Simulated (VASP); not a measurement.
# F (Pm-3m) in VASP: further runs

F is run at these levels: PBE; tasks: single point.

Program: VASP 6.6.1. These are calculated values, not measurements. Logs are shortened: lines on timing, memory, paths and dates and some standing lists are left out, and cuts for length are marked.

### Step 1. The cell of the first run

The structure is cubic, space group Pm-3m (No. 221). The conventional cell has a = 2.150 Å, b = 2.150 Å, c = 2.150 Å, α = 90.00°, β = 90.00°, γ = 90.00°. F (site symmetry m-3m) has 6 F at 2.15 Å within 2.8 Å.

### Step 2. Single point, PBE (volume scaled by 0.9405)

File INCAR:

```
PREC     = Accurate       # precision mode
ENCUT    = 520            # plane-wave cutoff, eV
EDIFF    = 1E-6           # SCF threshold, eV
ISMEAR   = -1             # smearing method
SIGMA    = 0.08           # smearing width, eV
LREAL    = False          # projectors in reciprocal space
LASPH    = True           # aspherical terms in the spheres
NELM     = 100            # most SCF steps
ALGO     = Normal         # electronic algorithm
ISIF     = 2              # what is computed and relaxed
LWAVE    = False          # write WAVECAR
LCHARG   = True           # write CHGCAR
GGA      = PE             # functional
LELF     = True           # ELF
LVHAR    = True         
NBANDS   = 10             # bands
```

File KPOINTS:

```
Automatic mesh
0
Gamma
  15 15 15
```

File POSCAR:

```
F
1.0
    2.1496696724      0.0000000000      0.0000000000
    0.0000000000      2.1496696724      0.0000000000
    0.0000000000      0.0000000000      2.1496696724
F
1
Direct
    0.0000000000      0.0000000000      0.0000000000
```

Potentials or basis: VASP PAW PBE potentials, release 64 (F).

On the command line:

```bash
> cat potpaw_PBE.64/F/POTCAR > POTCAR
> mpirun -np 1 vasp_std > vasp.out
```

OUTCAR:

```text
PREC = Accurate
   ENCUT = 520
   EDIFF = 1E-6
   ISMEAR = -1
   LREAL = False
   LASPH = True
   NELM = 100
   ISIF = 2
   GGA = PE

 ion  position               nearest neighbor table
   1  0.000  0.000  0.000-

  LATTYP: Found a simple cubic cell.
 ALAT       =     2.1496696724

  Lattice vectors:

 A1 = (   2.1496696724,   0.0000000000,   0.0000000000)
 A2 = (   0.0000000000,   2.1496696724,   0.0000000000)
 A3 = (   0.0000000000,   0.0000000000,   2.1496696724)

Analysis of symmetry for initial positions (statically):
=====================================================================
 Subroutine PRICEL returns:
 Original cell was already a primitive cell.

 Routine SETGRP: Setting up the symmetry group for a
 simple cubic supercell.

 Subroutine GETGRP returns: Found 48 space group operations
 (whereof 48 operations were pure point group operations)
 out of a pool of 48 trial point group operations.

The static configuration has the point symmetry O_h .

Analysis of symmetry for dynamics (positions and initial velocities):
=====================================================================
 Subroutine PRICEL returns:
 Original cell was already a primitive cell.

 Routine SETGRP: Setting up the symmetry group for a
 simple cubic supercell.

 Subroutine GETGRP returns: Found 48 space group operations
 (whereof 48 operations were pure point group operations)
 out of a pool of 48 trial point group operations.

The dynamic configuration has the point symmetry O_h .

 Subroutine INISYM returns: Found 48 space group operations
 (whereof 48 operations are pure point group operations),
 and found     1 'primitive' translations

----------------------------------------------------------------------------------------

                                     Primitive cell

  volume of cell :       9.9338

  direct lattice vectors                    reciprocal lattice vectors
     2.149669672  0.000000000  0.000000000     0.465187751  0.000000000  0.000000000
     0.000000000  2.149669672  0.000000000     0.000000000  0.465187751  0.000000000
     0.000000000  0.000000000  2.149669672     0.000000000  0.000000000  0.465187751

  length of vectors
     2.149669672  2.149669672  2.149669672     0.465187751  0.465187751  0.465187751

  position of ions in fractional coordinates (direct lattice)
     0.000000000  0.000000000  0.000000000

  ion indices of the primitive-cell ions
   primitive index   ion index
                 1           1

----------------------------------------------------------------------------------------

 KPOINTS: Automatic mesh

Automatic generation of k-mesh.
 Grid dimensions read from file:
 generate k-points for:   15   15   15

 Generating k-lattice:

  Cartesian coordinates                     Fractional coordinates (reciprocal lattice)
     0.031012517  0.000000000  0.000000000     0.066666667  0.000000000  0.000000000
     0.000000000  0.031012517  0.000000000     0.000000000  0.066666667  0.000000000
     0.000000000  0.000000000  0.031012517     0.000000000  0.000000000  0.066666667

  Length of vectors
     0.031012517  0.031012517  0.031012517

  Shift w.r.t. Gamma in fractional coordinates (k-lattice)
     0.000000000  0.000000000  0.000000000

 Subroutine IBZKPT returns following result:
 ===========================================

 Found    120 irreducible k-points:

 Following reciprocal coordinates:
            Coordinates               Weight
  0.000000  0.000000  0.000000      1.000000
  0.066667  0.000000  0.000000      6.000000
  0.133333  0.000000  0.000000      6.000000
  0.200000  0.000000  0.000000      6.000000
  0.266667  0.000000  0.000000      6.000000
  0.333333  0.000000  0.000000      6.000000
[... 16 lines left out ...]
  0.266667  0.200000  0.000000     24.000000
  0.333333  0.200000  0.000000     24.000000
 [... further k-points ...]
   k-points           NKPTS =    120   k-points in BZ     NKDIM =    120   number of bands    NBANDS=     10
   number of dos      NEDOS =    301   number of ions     NIONS =      1
   total plane-waves  NPLWV =   4096
   dimension x,y,z NGX =    16 NGY =   16 NGZ =   16
   dimension x,y,z NGXF=    32 NGYF=   32 NGZF=   32
   ions per type =               1
   NGX,Y,Z   is equivalent  to a cutoff of  12.37, 12.37, 12.37 a.u.
   NGXF,Y,Z  is equivalent  to a cutoff of  24.75, 24.75, 24.75 a.u.
 SYSTEM =  unknown system
   PREC   = accura    normal or accurate (medium, high low for compatibility)
   ISTART =      0    job   : 0-new  1-cont  2-samecut
   ICHARG =      2    charge: 1-file 2-atom 10-const
   ISPIN  =      1    spin polarized calculation?
   LNONCOLLINEAR =      F non collinear calculations
   LSORBIT =      F    spin-orbit coupling
   LASPH  =      T    aspherical Exc in radial PAW
   ENCUT  =  520.0 eV  38.22 Ry    6.18 a.u.   4.00  4.00  4.00*2*pi/ulx,y,z
   NELM   =    100;   NELMIN=  2; NELMDL= -5     # of ELM steps
   EDIFF  = 0.1E-05   stopping-criterion for ELM
   LREAL  =      F    real-space projection
   EDIFFG = 0.1E-04   stopping-criterion for IOM
   NSW    =      0    number of steps for IOM
   IBRION =     -1    ionic relax: 0-MD 1-quasi-New 2-CG
   NFREE  =      0    steps in history (QN), initial steepest desc. (CG)
   ISIF   =      2    stress and relaxation
   ISYM   =      2    0-nonsym 1-usesym 2-fastsym
   POTIM  = 0.5000    time-step for ionic-motion
   TEBEG  =    0.0;   TEEND  =   0.0 temperature during run
   PSTRESS=    0.0 pullay stress
   NELECT =       7.0000    total number of electrons
   NUPDOWN=      -1.0000    fix difference up-down
   EMIN   =  10.00;   EMAX   =-10.00  energy-range for DOS
   EFERMI =   0.00;   METHOD = LEGACY
   ISMEAR =    -1;   SIGMA  =   0.08  broadening in eV -4-tet -1-fermi 0-gaus
   EFERMI_NEDOS =   21; number of points for ismear=-14 and -15
   IALGO  =     38    algorithm
   IMIX   =      4    mixing-type and parameters
     AMIX     =   0.40;   BMIX     =  1.00
     AMIX_MAG =   1.60;   BMIX_MAG =  1.00
  volume/ion in A,a.u.               =       9.93        67.04
  Fermi-wavevector in a.u.,A,eV,Ry     =   1.456808  2.752969 28.875520  2.122291
  Thomas-Fermi vector in A             =   2.573683
   LORBIT       =      0    0 simple, 1 ext, 2 COOP (PROOUT), +10 PAW based schemes
   GGA     = PE    functional components
   LHFCALC =     F    Hartree Fock is set to
   AEXX    =    0.0000 exact exchange contribution
   IVDW    =     0    specifies the selected vdW correction
   LEPSILON=     F    determine dielectric tensor
   LRPA    =     F    only Hartree local field effects (RPA)
 non-spin polarized calculation
  energy-cutoff  :      520.00
  volume of cell :        9.93
 maximum number of plane-waves:       285
 NGX is ok and might be reduce to    16
   NGX =  7   NGY =  7   NGZ =  7

 number of electron       6.9999986 magnetization

 Free energy of the ion-electron system (eV)
  ---------------------------------------------------
  ext. energy  EPLUGINS =         0.00000000
  ---------------------------------------------------
  free energy    TOTEN  =        -1.05288159 eV

  energy without entropy =       -1.01764999  energy(sigma->0) =       -1.03526579

 E-fermi :  -2.6577     XC(G=0): -10.2292

 val. band max:       -2.6703212920   @ k =   0.2000   0.2000   0.0667
 cond. band min:      -2.6516690788   @ k =   0.2667   0.1333   0.0667
 fundamental gap:      0.0186522132
 Fermi energy:        -2.6576542326

 k-point     1 :       0.0000    0.0000    0.0000
  band No.  band energies     occupation
      1     -25.4309      2.00000
      2      -2.7762      1.62959
      3      -2.7762      1.62959
      4      -2.7762      1.62959
      5      10.2148      0.00000
      6      26.2176      0.00000
      7      26.2176      0.00000
      8      38.4269      0.00000
      9      38.4269      0.00000
     10      38.4269      0.00000

 k-point     2 :       0.0667    0.0000    0.0000
  band No.  band energies     occupation
      1     -25.3775      2.00000
      2      -3.0368      1.98267
      3      -2.7558      1.54664
      4      -2.7558      1.54664
      5      10.4211      0.00000
      6      26.1180      0.00000
      7      26.3495      0.00000
      8      38.3108      0.00000
      9      38.3108      0.00000
     10      38.4302      0.00000

 k-point     3 :       0.1333    0.0000    0.0000
  band No.  band energies     occupation
      1     -25.2234      2.00000
      2      -3.7422      2.00000
      3      -2.6979      1.24662
      4      -2.6979      1.24662
      5      10.9940      0.00000
      6      25.7308      0.00000
      7      26.7428      0.00000
      8      37.9660      0.00000
      9      37.9660      0.00000
     10      38.6560      0.00000

 k-point     4 :       0.2000    0.0000    0.0000
  band No.  band energies     occupation
      1     -24.9868      2.00000
      2      -4.7156      2.00000
      3      -2.6118      0.72088
      4      -2.6118      0.72088
      5      11.8386      0.00000
      6      24.9172      0.00000
      7      27.3883      0.00000
      8      37.4205      0.00000
      9      37.4205      0.00000
     10      39.4536      0.00000
[... 222 lines left out ...]
 k-point    22 :       0.2000    0.2000    0.0000
  band No.  band energies     occupation
      1     -24.5600      2.00000
      2      -4.6369      2.00000
      3      -4.1964      2.00000
      4      -2.4560      0.14881
      5      13.0665      0.00000
      6      25.7762      0.00000
      7      25.9597      0.00000
      8      34.4800      0.00000
      9      37.4220      0.00000
     10      43.6392      0.00000

 k-point    23 :       0.2667    0.2000    0.0000
  band No.  band energies     occupation
      1     -24.2843      2.00000
      2      -5.4493      2.00000
      3      -4.1928      2.00000
      4      -2.3610      0.04786
      5      13.8228      0.00000
      6      24.5146      0.00000
      7      26.4933      0.00000
      8      34.0745      0.00000
      9      37.2636      0.00000
     10      42.6337      0.00000

 k-point    24 :       0.3333    0.2000    0.0000
  band No.  band energies     occupation
      1     -24.0045      2.00000
      2      -6.3348      2.00000
      3      -4.0381      2.00000
      4      -2.2689      0.01539
      5      14.6354      0.00000
      6      23.0386      0.00000
      7      27.2415      0.00000
      8      33.4766      0.00000
      9      36.9784      0.00000
     10      42.4584      0.00000

 [... further k-points ...]
[... 5 lines left out ...]
  --------------------------------------------------------------------------------------
  -------------------------------------------------------------------------------------
  Total        0.2227848      0.2227848      0.2227848     -0.0000000     -0.0000000      0.0000000
  in kB       35.9319700     35.9319700     35.9319700     -0.0000000     -0.0000000      0.0000000
  external PRESSURE =      35.9319700 kB  Pullay stress =       0.0000000 kB

 VOLUME and BASIS-vectors are now :
 -----------------------------------------------------------------------------
  energy-cutoff  :      520.00
  volume of cell :        9.93
      direct lattice vectors                 reciprocal lattice vectors
     2.149669672  0.000000000  0.000000000     0.465187751  0.000000000  0.000000000
     0.000000000  2.149669672  0.000000000     0.000000000  0.465187751  0.000000000
     0.000000000  0.000000000  2.149669672     0.000000000  0.000000000  0.465187751

 POSITION                                       TOTAL-FORCE (eV/Angst)
 -----------------------------------------------------------------------------------
      0.00000      0.00000      0.00000         0.000000      0.000000      0.000000
 -----------------------------------------------------------------------------------
    total drift:                               -0.000000      0.000000      0.000000

  FREE ENERGIE OF THE ION-ELECTRON SYSTEM (eV)
  ---------------------------------------------------
  free  energy   TOTEN  =        -1.0528815856 eV

  energy  without entropy=       -1.0176499901  energy(sigma->0) =       -1.03526579
```

It took 5.4 s on 1 thread of Intel Xeon 8259CL, shared host; peak memory 0.12 GiB.

Results:

- Free energy: -1.0529 eV
- Pressure: 3.6 GPa

Caveat: an odd number of electrons without spin polarisation forces a metal; a magnetic or distorted state may lie lower.

### Step 3. Single point, PBE (volume scaled by 0.98)

File INCAR:

```
PREC     = Accurate       # precision mode
ENCUT    = 520            # plane-wave cutoff, eV
EDIFF    = 1E-6           # SCF threshold, eV
ISMEAR   = -1             # smearing method
SIGMA    = 0.08           # smearing width, eV
LREAL    = F              # projectors in reciprocal space
LASPH    = T              # aspherical terms in the spheres
NELM     = 60             # most SCF steps
ALGO     = Normal         # electronic algorithm
ISIF     = 2              # what is computed and relaxed
LWAVE    = F              # write WAVECAR
LCHARG   = F              # write CHGCAR
GGA      = PE             # functional
NBANDS   = 10             # bands
```

File KPOINTS:

```
regular mesh
0
Gamma
  15 15 15
```

File POSCAR:

```
F
1.0
    2.1793525354      0.0000000000      0.0000000000
    0.0000000000      2.1793525354      0.0000000000
    0.0000000000      0.0000000000      2.1793525354
F
1
Direct
    0.0000000000      0.0000000000      0.0000000000
```

Potentials or basis: VASP PAW PBE potentials, release 64 (F).

On the command line:

```bash
> cat potpaw_PBE.64/F/POTCAR > POTCAR
> mpirun -np 1 vasp_std > vasp.out
```

OUTCAR:

```text
PREC = Accurate
   ENCUT = 520
   EDIFF = 1E-6
   ISMEAR = -1
   LREAL = F
   LASPH = T
   NELM = 60
   ISIF = 2
   GGA = PE

 ion  position               nearest neighbor table
   1  0.000  0.000  0.000-

  LATTYP: Found a simple cubic cell.
 ALAT       =     2.1793525354

  Lattice vectors:

 A1 = (   2.1793525354,   0.0000000000,   0.0000000000)
 A2 = (   0.0000000000,   2.1793525354,   0.0000000000)
 A3 = (   0.0000000000,   0.0000000000,   2.1793525354)

[... 479 lines left out ...]
      1     -24.2323      2.00000
      2      -6.5215      2.00000
      3      -4.3633      2.00000
      4      -2.7011      0.02041
      5      13.9569      0.00000
      6      22.1893      0.00000
      7      26.3903      0.00000
      8      32.5188      0.00000
      9      35.9392      0.00000
     10      41.1812      0.00000

 [... further k-points ...]
[... 5 lines left out ...]
  --------------------------------------------------------------------------------------
  -------------------------------------------------------------------------------------
  Total        0.0331543      0.0331543      0.0331543     -0.0000000      0.0000000      0.0000000
  in kB        5.1317794      5.1317794      5.1317794     -0.0000000      0.0000000      0.0000000
  external PRESSURE =       5.1317794 kB  Pullay stress =       0.0000000 kB

 VOLUME and BASIS-vectors are now :
 -----------------------------------------------------------------------------
  energy-cutoff  :      520.00
  volume of cell :       10.35
      direct lattice vectors                 reciprocal lattice vectors
     2.179352535  0.000000000  0.000000000     0.458851876  0.000000000  0.000000000
     0.000000000  2.179352535  0.000000000     0.000000000  0.458851876  0.000000000
     0.000000000  0.000000000  2.179352535     0.000000000  0.000000000  0.458851876

 POSITION                                       TOTAL-FORCE (eV/Angst)
 -----------------------------------------------------------------------------------
      0.00000      0.00000      0.00000         0.000000      0.000000      0.000000
 -----------------------------------------------------------------------------------
    total drift:                               -0.000000     -0.000000      0.000000

  FREE ENERGIE OF THE ION-ELECTRON SYSTEM (eV)
  ---------------------------------------------------
  free  energy   TOTEN  =        -1.0599603140 eV

  energy  without entropy=       -1.0226128686  energy(sigma->0) =       -1.04128659
```

OSZICAR:

```text
N       E                     dE             d eps       ncg     rms          rms(c)
DAV:   1     0.139591218892E+02    0.13959E+02   -0.38255E+03  2560   0.613E+02
DAV:   2    -0.919498111432E+00   -0.14879E+02   -0.14480E+02  2706   0.121E+02
DAV:   3    -0.105852319370E+01   -0.13903E+00   -0.13727E+00  2754   0.939E+00
DAV:   4    -0.105865094606E+01   -0.12775E-03   -0.12775E-03  2644   0.376E-01
DAV:   5    -0.105865116905E+01   -0.22299E-06   -0.22266E-06  2708   0.139E-02    0.173E-01
DAV:   6    -0.105941170454E+01   -0.76054E-03   -0.12353E-04  2708   0.871E-02    0.106E-01
DAV:   7    -0.105995661386E+01   -0.54491E-03   -0.32655E-04  2642   0.146E-01    0.807E-03
DAV:   8    -0.105995962449E+01   -0.30106E-05   -0.45557E-06  2654   0.192E-02    0.443E-03
DAV:   9    -0.105996031401E+01   -0.68953E-06   -0.11689E-06  2588   0.796E-03
   1 F= -.10599603E+01 E0= -.10412866E+01  d E =-.373474E-01
```

stdout:

```text
POSCAR found type information on POSCAR F
 POSCAR found :  1 types and       1 ions
 scaLAPACK will be used
 LDA part: xc-table for (Slater+PW92), standard interpolation
 POSCAR, INCAR and KPOINTS ok, starting setup
 FFT: planning ... GRIDC
 FFT: planning ... GRID_SOFT
 FFT: planning ... GRID
 WAVECAR not read
 entering main loop
```

Wall time 5.2 s (1 thread of Intel Xeon 8259CL, shared host); peak memory 0.11 GiB.

Results:

```
Free energy : -1.0600 eV
Pressure    : 0.5 GPa
```

Levels at points of the mesh, in eV from the Fermi level:
```tsv
k point	band 1	band 2	band 3	band 4	band 5	band 6	band 7	band 8	band 9
(0.00, 0.00, 0.00)	-22.47	-0.11	-0.11	-0.11	12.63	28.58	28.58	40.29	40.29
```

Caveat: an odd number of electrons without spin polarisation forces a metal; a magnetic or distorted state may lie lower.
